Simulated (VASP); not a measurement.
# MgBe (P1) in VASP: single point with PBE

Aim: the single point of MgBe with PBE.

Program: VASP 6.6.1. These are calculated values, not measurements. Logs are shortened: lines on timing, memory, paths and dates and some standing lists are left out, and cuts for length are marked.

## 1. The cell of the first run

The typed cell holds 2 atoms: a = 2.902 Å, b = 2.902 Å, c = 2.902 Å, α = 90.00°, β = 90.00°, γ = 90.00°.

## 2. Single point, PBE

File INCAR:

```
PREC = Accurate
ENCUT = 600
EDIFF = 1E-6
ISMEAR = 1
SIGMA = 0.05
LREAL = F
LASPH = T
NELM = 120
ALGO = Normal
ISIF = 2
LWAVE = F
LCHARG = F
GGA = PE
NBANDS = 9
GGA_COMPAT = F
```

File KPOINTS:

```
regular mesh
0
Gamma
  7 7 7
```

File POSCAR:

```
MgBe
1.0
    2.9023522700      0.0000000000      0.0000000000
    0.0000000000      2.9023522700      0.0000000000
    0.0000000000      0.0000000000      2.9023522700
Mg Be
1 1
Direct
    0.4929530000      0.5069040000      0.4861820000
    0.0067800000     -0.0049140000      0.0164450000
```

Potentials or basis: VASP PAW PBE potentials, release 64 (Mg, Be).

Command:

```
$ cat potpaw_PBE.64/Mg/POTCAR potpaw_PBE.64/Be/POTCAR > POTCAR
$ mpirun -np 1 vasp_std > vasp.out
```

OUTCAR:

```text
PREC = Accurate
   ENCUT = 600
   EDIFF = 1E-6
   ISMEAR = 1
   LREAL = F
   LASPH = T
   NELM = 120
   ISIF = 2
   GGA = PE

 ion  position               nearest neighbor table
   1  0.493  0.507  0.486-   2 2.42   2 2.46   2 2.47   2 2.51   2 2.52   2 2.56   2 2.57   2 2.61

   2  0.007  0.995  0.016-   1 2.42   1 2.46   1 2.47   1 2.51   1 2.52   1 2.56   1 2.57   1 2.61

  LATTYP: Found a simple cubic cell.
 ALAT       =     2.9023522700

  Lattice vectors:

 A1 = (   2.9023522700,   0.0000000000,   0.0000000000)
 A2 = (   0.0000000000,   2.9023522700,   0.0000000000)
 A3 = (   0.0000000000,   0.0000000000,   2.9023522700)

Analysis of symmetry for initial positions (statically):
=====================================================================
 Subroutine PRICEL returns:
 Original cell was already a primitive cell.

 Routine SETGRP: Setting up the symmetry group for a
 simple cubic supercell.

 Subroutine GETGRP returns: Found  1 space group operations
 (whereof  1 operations were pure point group operations)
 out of a pool of 48 trial point group operations.

The static configuration has the point symmetry C_1 .

Analysis of symmetry for dynamics (positions and initial velocities):
=====================================================================
 Subroutine PRICEL returns:
 Original cell was already a primitive cell.

 Routine SETGRP: Setting up the symmetry group for a
 simple cubic supercell.

 Subroutine GETGRP returns: Found  1 space group operations
 (whereof  1 operations were pure point group operations)
 out of a pool of 48 trial point group operations.

The dynamic configuration has the point symmetry C_1 .

 Subroutine INISYM returns: Found  1 space group operations
 (whereof  1 operations are pure point group operations),
 and found     1 'primitive' translations

----------------------------------------------------------------------------------------

                                     Primitive cell

  volume of cell :      24.4484

  direct lattice vectors                    reciprocal lattice vectors
     2.902352270  0.000000000  0.000000000     0.344548114  0.000000000  0.000000000
     0.000000000  2.902352270  0.000000000     0.000000000  0.344548114  0.000000000
     0.000000000  0.000000000  2.902352270     0.000000000  0.000000000  0.344548114

  length of vectors
     2.902352270  2.902352270  2.902352270     0.344548114  0.344548114  0.344548114

  position of ions in fractional coordinates (direct lattice)
     0.492953000  0.506904000  0.486182000
     0.006780000  0.995086000  0.016445000

  ion indices of the primitive-cell ions
   primitive index   ion index
                 1           1
                 2           2

----------------------------------------------------------------------------------------

 KPOINTS: regular mesh

Automatic generation of k-mesh.
 Grid dimensions read from file:
 generate k-points for:    7    7    7

 Generating k-lattice:

  Cartesian coordinates                     Fractional coordinates (reciprocal lattice)
     0.049221159  0.000000000  0.000000000     0.142857143  0.000000000  0.000000000
     0.000000000  0.049221159  0.000000000     0.000000000  0.142857143  0.000000000
     0.000000000  0.000000000  0.049221159     0.000000000  0.000000000  0.142857143

  Length of vectors
     0.049221159  0.049221159  0.049221159

  Shift w.r.t. Gamma in fractional coordinates (k-lattice)
     0.000000000  0.000000000  0.000000000

 Subroutine IBZKPT returns following result:
 ===========================================

 Found    172 irreducible k-points:

 Following reciprocal coordinates:
            Coordinates               Weight
  0.000000  0.000000  0.000000      1.000000
  0.142857  0.000000  0.000000      2.000000
  0.000000  0.142857  0.000000      2.000000
  0.000000  0.000000  0.142857      2.000000
  0.285714  0.000000  0.000000      2.000000
  0.000000  0.285714  0.000000      2.000000
[... 16 lines left out ...]
  0.000000 -0.285714  0.142857      2.000000
 -0.142857  0.000000  0.285714      2.000000
 [... further k-points ...]
   k-points           NKPTS =    172   k-points in BZ     NKDIM =    172   number of bands    NBANDS=      9
   number of dos      NEDOS =    301   number of ions     NIONS =      2
   total plane-waves  NPLWV =  13824
   dimension x,y,z NGX =    24 NGY =   24 NGZ =   24
   dimension x,y,z NGXF=    48 NGYF=   48 NGZF=   48
   ions per type =               1   1
   NGX,Y,Z   is equivalent  to a cutoff of  13.75, 13.75, 13.75 a.u.
   NGXF,Y,Z  is equivalent  to a cutoff of  27.49, 27.49, 27.49 a.u.
 SYSTEM =  unknown system
   PREC   = accura    normal or accurate (medium, high low for compatibility)
   ISTART =      0    job   : 0-new  1-cont  2-samecut
   ICHARG =      2    charge: 1-file 2-atom 10-const
   ISPIN  =      1    spin polarized calculation?
   LNONCOLLINEAR =      F non collinear calculations
   LSORBIT =      F    spin-orbit coupling
   LASPH  =      T    aspherical Exc in radial PAW
   ENCUT  =  600.0 eV  44.10 Ry    6.64 a.u.   5.80  5.80  5.80*2*pi/ulx,y,z
   NELM   =    120;   NELMIN=  2; NELMDL= -5     # of ELM steps
   EDIFF  = 0.1E-05   stopping-criterion for ELM
   LREAL  =      F    real-space projection
   EDIFFG = 0.1E-04   stopping-criterion for IOM
   NSW    =      0    number of steps for IOM
   IBRION =     -1    ionic relax: 0-MD 1-quasi-New 2-CG
   NFREE  =      0    steps in history (QN), initial steepest desc. (CG)
   ISIF   =      2    stress and relaxation
   ISYM   =      2    0-nonsym 1-usesym 2-fastsym
   POTIM  = 0.5000    time-step for ionic-motion
   TEBEG  =    0.0;   TEEND  =   0.0 temperature during run
   PSTRESS=    0.0 pullay stress
   NELECT =       4.0000    total number of electrons
   NUPDOWN=      -1.0000    fix difference up-down
   EMIN   =  10.00;   EMAX   =-10.00  energy-range for DOS
   EFERMI =   0.00;   METHOD = LEGACY
   ISMEAR =     1;   SIGMA  =   0.05  broadening in eV -4-tet -1-fermi 0-gaus
   EFERMI_NEDOS =   21; number of points for ismear=-14 and -15
   IALGO  =     38    algorithm
   IMIX   =      4    mixing-type and parameters
     AMIX     =   0.40;   BMIX     =  1.00
     AMIX_MAG =   1.60;   BMIX_MAG =  1.00
  volume/ion in A,a.u.               =      12.22        82.49
  Fermi-wavevector in a.u.,A,eV,Ry     =   0.895388  1.692038 10.908063  0.801720
  Thomas-Fermi vector in A             =   2.017714
   LORBIT       =      0    0 simple, 1 ext, 2 COOP (PROOUT), +10 PAW based schemes
   GGA     = PE    functional components
   LHFCALC =     F    Hartree Fock is set to
   AEXX    =    0.0000 exact exchange contribution
   IVDW    =     0    specifies the selected vdW correction
   LEPSILON=     F    determine dielectric tensor
   LRPA    =     F    only Hartree local field effects (RPA)
 non-spin polarized calculation
 Methfessel and Paxton  Order N= 1 SIGMA  =   0.05
  energy-cutoff  :      600.00
  volume of cell :       24.45
 maximum number of plane-waves:       829
   NGX = 11   NGY = 11   NGZ = 11

 number of electron       4.0000000 magnetization

 Free energy of the ion-electron system (eV)
  ---------------------------------------------------
  ext. energy  EPLUGINS =         0.00000000
  ---------------------------------------------------
  free energy    TOTEN  =        -4.28121328 eV

  energy without entropy =       -4.28059254  energy(sigma->0) =       -4.28100637

 E-fermi :   5.0419     XC(G=0):  -9.9736

 val. band max:        5.0410163541   @ k =   0.4286   0.4286   0.4286
 cond. band min:       5.0501583548   @ k =   0.4286  -0.4286   0.4286
 fundamental gap:      0.0091420007
 Fermi energy:         5.0418861210

 k-point     1 :       0.0000    0.0000    0.0000
  band No.  band energies     occupation
      1      -4.1482      2.00000
      2       9.6664      0.00000
      3       9.6809      0.00000
      4       9.6943      0.00000
      5      11.6646      0.00000
      6      11.7045      0.00000
      7      18.8843      0.00000
      8      25.2293      0.00000
      9      25.2511      0.00000

 k-point     2 :       0.1429    0.0000    0.0000
  band No.  band energies     occupation
      1      -3.8210      2.00000
      2       6.8803      0.00000
      3       9.9197      0.00000
      4       9.9371      0.00000
      5      12.0469      0.00000
      6      14.5264      0.00000
      7      19.2013      0.00000
      8      22.5903      0.00000
      9      22.6929      0.00000

 k-point     3 :       0.0000    0.1429    0.0000
  band No.  band energies     occupation
      1      -3.8210      2.00000
      2       6.8800      0.00000
      3       9.9181      0.00000
      4       9.9384      0.00000
      5      12.0488      0.00000
      6      14.5247      0.00000
      7      19.2005      0.00000
      8      22.5890      0.00000
      9      22.6987      0.00000

 k-point     4 :       0.0000    0.0000    0.1429
  band No.  band energies     occupation
      1      -3.8210      2.00000
      2       6.8832      0.00000
      3       9.9258      0.00000
      4       9.9338      0.00000
      5      12.0203      0.00000
      6      14.5506      0.00000
      7      19.2129      0.00000
      8      22.5928      0.00000
      9      22.6265      0.00000
[... 205 lines left out ...]
 k-point    22 :       0.0000    0.1429    0.2857
  band No.  band energies     occupation
      1      -2.5265      2.00000
      2       3.9180      2.00000
      3       8.2724      0.00000
      4      10.8582      0.00000
      5      14.4046      0.00000
      6      16.4234      0.00000
      7      18.4735      0.00000
      8      19.8045      0.00000
      9      20.8200      0.00000

 k-point    23 :       0.0000   -0.2857    0.1429
  band No.  band energies     occupation
      1      -2.5265      2.00000
      2       3.9143      2.00000
      3       8.2802      0.00000
      4      10.8565      0.00000
      5      14.4146      0.00000
      6      16.4162      0.00000
      7      18.4524      0.00000
      8      19.8086      0.00000
      9      20.8352      0.00000

 k-point    24 :      -0.1429    0.0000    0.2857
  band No.  band energies     occupation
      1      -2.5265      2.00000
      2       3.9182      2.00000
      3       8.2726      0.00000
      4      10.8573      0.00000
      5      14.4042      0.00000
      6      16.4256      0.00000
      7      18.4728      0.00000
      8      19.8059      0.00000
      9      20.8158      0.00000

 [... further k-points ...]

------------------------ aborting loop because EDIFF is reached ----------------------------------------

  FORCE on cell =-STRESS in cart. coord.  units (eV):
  Direction    XX          YY          ZZ          XY          YZ          ZX
  --------------------------------------------------------------------------------------
  -------------------------------------------------------------------------------------
  Total        2.5378022      2.5417519      2.4838281     -0.0214676     -0.0464965      0.0543602
  in kB      166.3098538    166.5686905    162.7727661     -1.4068343     -3.0470533      3.5623859
  external PRESSURE =     165.2171035 kB  Pullay stress =       0.0000000 kB

 VOLUME and BASIS-vectors are now :
 -----------------------------------------------------------------------------
  energy-cutoff  :      600.00
  volume of cell :       24.45
      direct lattice vectors                 reciprocal lattice vectors
     2.902352270  0.000000000  0.000000000     0.344548114  0.000000000  0.000000000
     0.000000000  2.902352270  0.000000000     0.000000000  0.344548114  0.000000000
     0.000000000  0.000000000  2.902352270     0.000000000  0.000000000  0.344548114

 POSITION                                       TOTAL-FORCE (eV/Angst)
 -----------------------------------------------------------------------------------
      1.43072      1.47121      1.41107         0.251795     -0.215495      0.541004
      0.01968      2.88809      0.04773        -0.251795      0.215495     -0.541004
 -----------------------------------------------------------------------------------
    total drift:                               -0.000020      0.000016     -0.000039

  FREE ENERGIE OF THE ION-ELECTRON SYSTEM (eV)
  ---------------------------------------------------
  free  energy   TOTEN  =        -4.2812132800 eV

  energy  without entropy=       -4.2805925395  energy(sigma->0) =       -4.28100637
```

Run time: 24 s. Hardware: 1 thread of Intel Xeon 8481C, shared host; peak memory 0.18 GiB.

What came out:

```yaml
Free_energy: -4.2812 eV
Pressure: 16.5 GPa
Largest_force: 0.634 eV/Å
Band_gap_on_the_k_mesh: zero (bands 2 and 3 overlap by 5.06 eV)
```

Forces in eV/Å, atoms in the order of the input:
```
Mg   0.252 -0.215  0.541
Be  -0.252  0.215 -0.541
```

Caveat: the cell stands under pressure.
